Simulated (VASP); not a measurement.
# ErC3 (F-43m) in VASP: relaxation of cell and atoms with PBE

Aim: the relaxation of cell and atoms of ErC3 with PBE.

All numbers are computed with VASP 6.6.1; they aren't measurements. Logs are shortened: lines on timing, memory, paths and dates and some standing lists are left out, and cuts for length are marked.

### Step 1. The cell of the first run

The structure is cubic, space group F-43m (No. 216). Conventional cell: a = 8.191 Å, b = 8.191 Å, c = 8.191 Å, α = 90.00°, β = 90.00°, γ = 90.00°. Within 3.8 Å of Er (site symmetry -43m) lie 12 C at 2.90 Å and 4 Er at 3.55 Å. Within 2.9 Å of Er (site symmetry -43m) lie 6 C at 2.23 Å. C (site symmetry 2mm) has 3 Er at 2.23 to 2.90 Å and 4 C at 2.64 Å within 3.0 Å.

The cell was generated, and may not be a known phase.

### Step 2. Relaxation of cell and atoms, PBE

Input file INCAR:

```
  PREC = Accurate
  ENCUT = 600
  EDIFF = 1E-7
  ISMEAR = 0
  SIGMA = 0.2
  LREAL = F
  LASPH = T
  NELM = 200
  ALGO = Normal
  ISIF = 3
  LWAVE = F
  LCHARG = F
  GGA = PE
  IBRION = 2
  NSW = 36
  EDIFFG = -0.08
  GGA_COMPAT = F
  NELMIN = 4
  LMAXMIX = 6
```

Input file KPOINTS:

```
Automatic mesh
0
Gamma
  4 4 4
```

Input file POSCAR:

```
ErC3
1.0
    0.0000000000      4.0953029100      4.0953029100
    4.0953029100      0.0000000000      4.0953029100
    4.0953029100      4.0953029100      0.0000000000
Er C
2 6
Direct
    0.5000000000      0.5000000000      0.5000000000
    0.7500000000      0.7500000000      0.7500000000
    0.4779291500      0.0220708500      0.0220708500
    0.0220708500      0.4779291500      0.4779291500
    0.0220708500      0.4779291500      0.0220708500
    0.4779291500      0.0220708500      0.4779291500
    0.0220708500      0.0220708500      0.4779291500
    0.4779291500      0.4779291500      0.0220708500
```

Potentials or basis: VASP PAW PBE potentials, release 64 (Er_3, C), 4f in core.

Run with:

```console
> cat potpaw_PBE.64/Er_3/POTCAR potpaw_PBE.64/C/POTCAR > POTCAR
> mpirun -np 1 vasp_std > vasp.out
```

OUTCAR:

```text
PREC = Accurate
   ENCUT = 600
   EDIFF = 1E-7
   ISMEAR = 0
   LREAL = F
   LASPH = T
   NELM = 200
   ISIF = 3
   GGA = PE
   IBRION = 2
   NSW = 36
   EDIFFG = -0.08
   NELMIN = 4

 ion  position               nearest neighbor table
   1  0.500  0.500  0.500-   4 2.90   5 2.90   7 2.90   3 2.90   6 2.90   7 2.90   3 2.90   5 2.90
                             8 2.90   4 2.90   6 2.90   8 2.90   2 3.55   2 3.55   2 3.55   2 3.55
   2  0.750  0.750  0.750-   3 2.23   4 2.23   5 2.23   6 2.23   7 2.23   8 2.23   1 3.55   1 3.55
                             1 3.55   1 3.55
   3  0.478  0.022  0.022-   2 2.23   1 2.90   1 2.90
   4  0.022  0.478  0.478-   2 2.23   1 2.90   1 2.90
   5  0.022  0.478  0.022-   2 2.23   1 2.90   1 2.90
   6  0.478  0.022  0.478-   2 2.23   1 2.90   1 2.90
   7  0.022  0.022  0.478-   2 2.23   1 2.90   1 2.90
   8  0.478  0.478  0.022-   2 2.23   1 2.90   1 2.90

  LATTYP: Found a face centered cubic cell.
 ALAT       =     8.1906058200

  Lattice vectors:

 A1 = (   0.0000000000,   4.0953029100,   4.0953029100)
 A2 = (   4.0953029100,   0.0000000000,   4.0953029100)
 A3 = (   4.0953029100,   4.0953029100,   0.0000000000)

Analysis of symmetry for initial positions (statically):
=====================================================================
 Subroutine PRICEL returns:
 Original cell was already a primitive cell.

 Routine SETGRP: Setting up the symmetry group for a
 face centered cubic supercell.

 Subroutine GETGRP returns: Found 24 space group operations
 (whereof 24 operations were pure point group operations)
 out of a pool of 48 trial point group operations.

The static configuration has the point symmetry T_d .

Analysis of symmetry for dynamics (positions and initial velocities):
=====================================================================
 Subroutine PRICEL returns:
 Original cell was already a primitive cell.

 Routine SETGRP: Setting up the symmetry group for a
 face centered cubic supercell.

 Subroutine GETGRP returns: Found 24 space group operations
 (whereof 24 operations were pure point group operations)
 out of a pool of 48 trial point group operations.

The dynamic configuration has the point symmetry T_d .

 Subroutine INISYM returns: Found 24 space group operations
 (whereof 24 operations are pure point group operations),
 and found     1 'primitive' translations

----------------------------------------------------------------------------------------

                                     Primitive cell

  volume of cell :     137.3688

  direct lattice vectors                    reciprocal lattice vectors
     0.000000000  4.095302910  4.095302910    -0.122091091  0.122091091  0.122091091
[... 70 lines left out ...]
   NGXF,Y,Z  is equivalent  to a cutoff of  27.56, 27.56, 27.56 a.u.
 SYSTEM =  unknown system
   PREC   = accura    normal or accurate (medium, high low for compatibility)
   ISTART =      0    job   : 0-new  1-cont  2-samecut
   ICHARG =      2    charge: 1-file 2-atom 10-const
   ISPIN  =      1    spin polarized calculation?
   LNONCOLLINEAR =      F non collinear calculations
   LSORBIT =      F    spin-orbit coupling
   LASPH  =      T    aspherical Exc in radial PAW
   ENCUT  =  600.0 eV  44.10 Ry    6.64 a.u.  11.57 11.57 11.57*2*pi/ulx,y,z
   NELM   =    200;   NELMIN=  4; NELMDL= -5     # of ELM steps
   EDIFF  = 0.1E-06   stopping-criterion for ELM
   LREAL  =      F    real-space projection
   EDIFFG = -.8E-01   stopping-criterion for IOM
   NSW    =     36    number of steps for IOM
   IBRION =      2    ionic relax: 0-MD 1-quasi-New 2-CG
   NFREE  =      1    steps in history (QN), initial steepest desc. (CG)
   ISIF   =      3    stress and relaxation
   ISYM   =      2    0-nonsym 1-usesym 2-fastsym
   POTIM  = 0.5000    time-step for ionic-motion
   TEBEG  =    0.0;   TEEND  =   0.0 temperature during run
   PSTRESS=    0.0 pullay stress
   NELECT =      42.0000    total number of electrons
   NUPDOWN=      -1.0000    fix difference up-down
   EMIN   =  10.00;   EMAX   =-10.00  energy-range for DOS
   EFERMI =   0.00;   METHOD = LEGACY
   ISMEAR =     0;   SIGMA  =   0.20  broadening in eV -4-tet -1-fermi 0-gaus
   EFERMI_NEDOS =   21; number of points for ismear=-14 and -15
   IALGO  =     38    algorithm
   IMIX   =      4    mixing-type and parameters
     AMIX     =   0.40;   BMIX     =  1.00
     AMIX_MAG =   1.60;   BMIX_MAG =  1.00
  volume/ion in A,a.u.               =      17.17       115.88
  Fermi-wavevector in a.u.,A,eV,Ry     =   1.102881  2.084142 16.549392  1.216346
  Thomas-Fermi vector in A             =   2.239330
   LORBIT       =      0    0 simple, 1 ext, 2 COOP (PROOUT), +10 PAW based schemes
   GGA     = PE    functional components
   LHFCALC =     F    Hartree Fock is set to
   AEXX    =    0.0000 exact exchange contribution
   IVDW    =     0    specifies the selected vdW correction
   LEPSILON=     F    determine dielectric tensor
   LRPA    =     F    only Hartree local field effects (RPA)
 conjugate gradient relaxation of ions
 non-spin polarized calculation
 Gauss-broadening in eV      SIGMA  =   0.20
  energy-cutoff  :      600.00
  volume of cell :      137.37
 maximum number of plane-waves:      4621
 NGX is ok and might be reduce to    48

--------------------------------------- Ionic step        1  -------------------------------------------

 number of electron      42.0000001 magnetization

 Free energy of the ion-electron system (eV)
  ---------------------------------------------------
  ext. energy  EPLUGINS =         0.00000000
  ---------------------------------------------------
  free energy    TOTEN  =       -40.83521504 eV

  energy without entropy =      -40.77642564  energy(sigma->0) =      -40.80582034

 E-fermi :   1.3323     XC(G=0):  -9.5476

 val. band max:        1.2227449938   @ k =   0.2500   0.0000   0.0000
 cond. band min:       1.3812349868   @ k =   0.2500   0.2500   0.0000
 fundamental gap:      0.1584899930
 Fermi energy:         1.3322774846
[... 588 lines left out ...]
  FREE ENERGIE OF THE ION-ELECTRON SYSTEM (eV)
  ---------------------------------------------------
  free  energy   TOTEN  =        23.2981895862 eV

  energy  without entropy=       23.3407934467  energy(sigma->0) =       23.31949152

[... ionic steps 4 to 11 ...]

--------------------------------------- Ionic step       12  -------------------------------------------

 number of electron      42.0000000 magnetization

------------------------ aborting loop because EDIFF is reached ----------------------------------------
[... 79 lines left out ...]
--------------------------------------- Ionic step       14  -------------------------------------------

 number of electron      42.0000000 magnetization

 Free energy of the ion-electron system (eV)
  ---------------------------------------------------
  ext. energy  EPLUGINS =         0.00000000
  ---------------------------------------------------
  free energy    TOTEN  =       -55.82487958 eV

  energy without entropy =      -55.77941730  energy(sigma->0) =      -55.80214844

 E-fermi :   5.4270     XC(G=0): -10.8932

 val. band max:        5.3073385317   @ k =   0.2500   0.2500   0.0000
 cond. band min:       5.4435951770   @ k =   0.5000   0.0000   0.0000
 fundamental gap:      0.1362566453
 Fermi energy:         5.4270490758
[... 265 lines left out ...]
  FREE ENERGIE OF THE ION-ELECTRON SYSTEM (eV)
  ---------------------------------------------------
  free  energy   TOTEN  =       -55.8248795771 eV

  energy  without entropy=      -55.7794172985  energy(sigma->0) =      -55.80214844

 reached required accuracy - stopping structural energy minimisation
```

OSZICAR:

```text
N       E                     dE             d eps       ncg     rms          rms(c)
DAV:   1     0.258935658705E+03    0.25894E+03   -0.19979E+04   674   0.172E+03
DAV:   2    -0.130400984395E+02   -0.27198E+03   -0.26793E+03   758   0.598E+02
DAV:   3    -0.387527949554E+02   -0.25713E+02   -0.24854E+02   760   0.157E+02
[... 185 lines left out ...]
DAV:   5    -0.558248754269E+02    0.21857E-03   -0.11597E-03   710   0.268E-01    0.865E-02
DAV:   6    -0.558248834068E+02   -0.79799E-05   -0.11078E-04   510   0.763E-02    0.755E-02
DAV:   7    -0.558248796512E+02    0.37556E-05   -0.36964E-05   774   0.644E-02    0.135E-02
DAV:   8    -0.558248796165E+02    0.34740E-07   -0.20757E-06   668   0.116E-02    0.849E-03
DAV:   9    -0.558248795771E+02    0.39416E-07   -0.78437E-07   582   0.607E-03
  14 F= -.55824880E+02 E0= -.55802148E+02  d E =-.562509E-01
```

It took 7 min on 1 thread of AMD EPYC 9R45 (Zen 5), shared host; peak memory 0.35 GiB.

Results:

- Free energy: -55.8249 eV
- Relaxed volume: 11.91 Å³/atom
- Relaxed cell: a = 5.127 Å, b = 5.127 Å, c = 5.127 Å, α = 60.00°, β = 60.00°, γ = 60.00°
- Space group after relaxing (to 0.1 Å): F-43m (No. 216)
- Pressure after relaxing: 1.0 GPa
- Largest force after relaxing: 0.031 eV/Å
- Band gap on the k mesh: zero (bands 21 and 22 overlap by 1.59 eV)

Forces on the atoms (eV/Å):
```
Er   0.000  0.000  0.000
Er   0.000  0.000  0.000
C   -0.031  0.000  0.000
C    0.031  0.000  0.000
C    0.000 -0.031  0.000
C    0.000  0.031  0.000
C    0.000  0.000 -0.031
C    0.000  0.000  0.031
```

Final structure:
```xyz
8
Lattice="0.0000 3.6254 3.6254 3.6254 0.0000 3.6254 3.6254 3.6254 0.0000" Properties=species:S:1:pos:R:3 pbc="T T T"
Er    3.6254    3.6254    3.6254
Er    5.4381    5.4381    5.4381
C     0.6266    1.8127    1.8127
C     2.9988    1.8127    1.8127
C     1.8127    0.6266    1.8127
C     1.8127    2.9988    1.8127
C     1.8127    1.8127    0.6266
C     1.8127    1.8127    2.9988
```

Levels at points of the mesh, in eV from the Fermi level:
| k point | band 19 | band 20 | band 21 | band 22 | band 23 | band 24 |
| --- | --- | --- | --- | --- | --- | --- |
| (0.00, 0.00, 0.00) | -3.08 | 1.38 | 1.38 | 1.38 | 2.35 | 2.35 |
| (0.50, 0.00, 0.00) | -3.84 | -1.36 | -1.36 | 0.02 | 1.61 | 3.61 |
| (0.50, 0.50, 0.00) | -2.79 | -1.19 | 0.08 | 0.08 | 1.30 | 1.30 |

Caveat: the volume moved by over 15 % at a fixed basis, so the end points are rough; spin-orbit coupling is left out, which moves the levels of the heavy elements; the 4f electrons are frozen in the core, so they carry no moment and show no levels. Spin polarisation is off, so any magnetic state and its effect on volume and gap are missing.

The gap in the log of VASP goes by the Fermi energy; the results here count the filled bands.